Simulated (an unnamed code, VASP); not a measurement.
## SrTiO3: VASP beside the unnamed code

File INCAR:

```
PREC = Accurate
ENCUT = 520
EDIFF = 1E-7
ISMEAR = 0
SIGMA = 0.02
LREAL = F
LASPH = T
NELM = 150
ALGO = Normal
ISIF = 2
LWAVE = F
LCHARG = F
LMAXMIX = 4
LDAU = T
LDAUTYPE = 2
LDAUL = -1 2 -1
LDAUU = 0 4 0
LDAUJ = 0 0 0
LDAUPRINT = 1
GGA = PE
NBANDS = 28
```

The input KPOINTS:

```
Automatic mesh
0
Gamma
  6 6 6
```

The input POSCAR:

```
SrTiO3
1.0
    3.9471414569      0.0000000000      0.0000000000
    0.0000000000      3.9471414569      0.0000000000
    0.0000000000      0.0000000000      3.9471414569
Sr Ti O
1 1 3
Direct
    0.0000000000      0.0000000000      0.0000000000
    0.5000000000      0.5000000000      0.5000000000
    0.5000000000      0.0000000000      0.5000000000
    0.5000000000      0.5000000000      0.0000000000
    0.0000000000      0.5000000000      0.5000000000
```

Input for the unnamed code:

```yaml
crystal:
  lattice:
    - [3.9471414569, 0.0, 0.0]
    - [0.0, 3.9471414569, 0.0]
    - [0.0, 0.0, 3.9471414569]
  atoms:
    - { symbol: Sr, position: [0.0, 0.0, 0.0] }
    - { symbol: Ti, position: [0.5, 0.5, 0.5] }
    - { symbol: O, position: [0.5, 0.0, 0.5] }
    - { symbol: O, position: [0.5, 0.5, 0.0] }
    - { symbol: O, position: [0.0, 0.5, 0.5] }
basis:
  ecutwfc: 420
  xc_grid: 2
kpoints:
  mp_grid: { grid: [6, 6, 6] }
  band_path: { path: [VBM, CBM], npoints: 2 }
hamiltonian:
  xc: pbe
  hubbard: { sites: [{ species: Ti, l: d, u_eff: 4.0 }] }
scf:
  occupations: { method: gaussian, width: 0.02 }
output:
  forces: true
  stress: true
  eigenvalues: true
```

Alike in both runs: task single point; functional PBE; k mesh 6 × 6 × 6; occupations gaussian, width 0.02 eV; no spin polarisation; Hubbard terms Ti d U = 4.0 eV.

```csv
,VASP,unnamed code
version,VASP 6.6.1,unnamed code
potentials or method,"VASP PAW PBE potentials, release 64 (Sr_sv, Ti_sv, O)","scalar-relativistic, plane waves, PAW"
plane-wave cutoff (eV),520,420
valence electrons in the cell,40,40
```

```tsv
	VASP	unnamed code	unnamed code less VASP
gap on the k mesh at the Fermi level (eV)	2.31	2.30	-0.010
least direct gap on the mesh (eV)	2.74	2.72	-0.016
pressure (GPa)	2.7	0.0	-2.71
```

The programs project onto different local orbitals, so the same U acts differently, and such runs can settle in different states.

Time and hardware:

|  | VASP | unnamed code |
| --- | --- | --- |
| wall time | not given | 1.8 s |
| run on | 1 core | 8 threads |
| processor | Intel Xeon 8259CL | Arm Neoverse V1 |
| launch command | `mpirun -np 1 vasp_std > vasp.out` | `dft run input.yaml --threads 8 --pin off --max-ram 14336MiB --backend cpu --events-out ev --progress --plain --runs-dir out` |

Each run was timed once on a host shared with other jobs, which can slow it. A time includes anything else that the run computed. The unnamed code was a development build. These times show the scale of the cost.
